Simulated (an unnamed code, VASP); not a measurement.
# One calculation of Cs2AgBiBr6, two programs

```
Cs Ag Bi Br
1.0
     0.00000    5.64907    5.64907
     5.64907    0.00000    5.64907
     5.64907    5.64907    0.00000
Cs Ag Bi Br
2 1 1 6
Direct
  0.25000 0.25000 0.25000
  0.75000 0.75000 0.75000
  0.50000 0.50000 0.50000
  0.00000 0.00000 0.00000
  0.25307 0.74693 0.25307
  0.25307 0.74693 0.74693
  0.74693 0.25307 0.74693
  0.74693 0.25307 0.25307
  0.25307 0.25307 0.74693
  0.74693 0.74693 0.25307
```

Alike in both runs: functional PBEsol; k mesh 4 × 4 × 4; occupations gaussian, width 0.02 eV; no spin polarisation.

The unnamed code relaxed the structure, and its values are those at the end. VASP's run is a single point on that final structure, the one shown.

|  | VASP | unnamed code |
| --- | --- | --- |
| version | VASP 6.6.1 | unnamed code |
| potentials or method | VASP PAW PBE potentials, release 64 (Cs_sv, Ag, Bi_d, Br) | scalar-relativistic, plane waves, PAW |
| plane-wave cutoff (eV) | 520 | 420 |
| valence electrons in the cell | 86 | 94 |

VASP gave:

| Quantity | Value |
| --- | --- |
| gap on the k mesh at the Fermi level (eV) | 1.15 |
| least direct gap on the mesh (eV) | 2.33 |
| pressure (GPa) | -0.7 |
| rms of the force components (eV/Å) | 0.005 |

Problem. Which values does the unnamed code return?

Solution. gap on the k mesh at the Fermi level (eV): 1.15; least direct gap on the mesh (eV): 2.33; pressure (GPa): -0.7; rms of the force components (eV/Å): 0.002.

VASP's potentials were made for PBE, not for PBEsol. The functional is the same, so the differences come from potentials, cutoffs and numerics. VASP's potentials hold 86 valence electrons a cell and the unnamed code's 94, so a difference there can come from the potentials and not from the codes. The unnamed code's warnings: stress scf threshold loose.

Spin-orbit coupling is off throughout.

Cost of the runs:

- unnamed code: 14 s of wall time on 2 threads of an Arm Neoverse V2, started by `dft run input.yaml --threads 2 --pin off --max-ram 5120MiB --backend cpu --events-out ev --progress --plain --runs-dir out`.

Each time is that of a single run on a host shared with other jobs, which can slow it. The unnamed code's time covers its whole relaxation, of 3 steps. The unnamed code was a development build.
